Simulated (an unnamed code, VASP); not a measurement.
## WC: VASP beside the unnamed code

The input INCAR:

```
SYSTEM = WC
PREC = Accurate
ENCUT = 1300
EDIFF = 1E-6
ISMEAR = 0
SIGMA = 0.15
LREAL = .False.
LASPH = .True.
NELM = 120
ALGO = Normal
ISIF = 2
LWAVE = .False.
LCHARG = .False.
GGA = PS
NBANDS = 16
GGA_COMPAT = .False.
```

The input KPOINTS:

```
Automatic mesh
0
Gamma
  20 20 20
  0 0 0
```

POSCAR

```
WC
1.0
    0.0000000000      2.2227245001      2.1338155201
    2.2227245001      0.0000000000      2.1338155201
    2.2227245001      2.2227245001      0.0000000000
W C
1 1
Direct
    0.0000000000      0.0000000000      0.0000000000
    0.5000000000      0.5000000000      0.5000000000
```

Input for the unnamed code:

```yaml
crystal:
  lattice:
    - [0.0, 2.2227245001, 2.1338155201]
    - [2.2227245001, 0.0, 2.1338155201]
    - [2.2227245001, 2.2227245001, 0.0]
  atoms:
    - { symbol: W, position: [0.0, 0.0, 0.0] }
    - { symbol: C, position: [0.5, 0.5, 0.5] }
basis:
  ecutwfc: 420
kpoints:
  mp_grid: { grid: [20, 20, 20] }
hamiltonian:
  xc: pbesol
scf:
  occupations: { method: gaussian, width: 0.15 }
output:
  forces: true
  stress: true
  eigenvalues: true
```

Alike in both runs: task single point; functional PBEsol; k mesh 20 × 20 × 20; occupations gaussian, width 0.15 eV; no spin polarisation.

|  | VASP | unnamed code |
| --- | --- | --- |
| version | VASP 6.6.1 | unnamed code |
| potentials or method | VASP PAW PBE potentials, release 64 (W_sv, C_h) | scalar-relativistic, plane waves, PAW |
| plane-wave cutoff (eV) | 1300 | 420 |
| valence electrons in the cell | 18 | 18 |

```csv
,VASP,unnamed code,unnamed code less VASP
gap on the k mesh at the Fermi level (eV),none,none,-
pressure (GPa),-7.8,-8.7,-0.90
"traceless stress, the component that is largest in VASP (GPa)",16.27,16.19,-0.082
```

VASP's potentials were made for PBE, not for PBEsol. A gap of «none» marks a metal or a gap that the smearing closes. The functional is the same, so the differences come from potentials, cutoffs and numerics.

Neither program's run includes spin-orbit coupling.

Time and hardware:

- unnamed code: 15 s of wall time on 1 thread of an Arm Neoverse V1, started by `dft run input.yaml --threads 1 --pin off --max-ram 2560MiB --backend cpu --events-out ev --progress --plain --runs-dir out`.

Each run was timed once on a host shared with other jobs, which can slow it. A run may also have computed things that aren't shown. The unnamed code was a development build. These times show the scale of the cost.
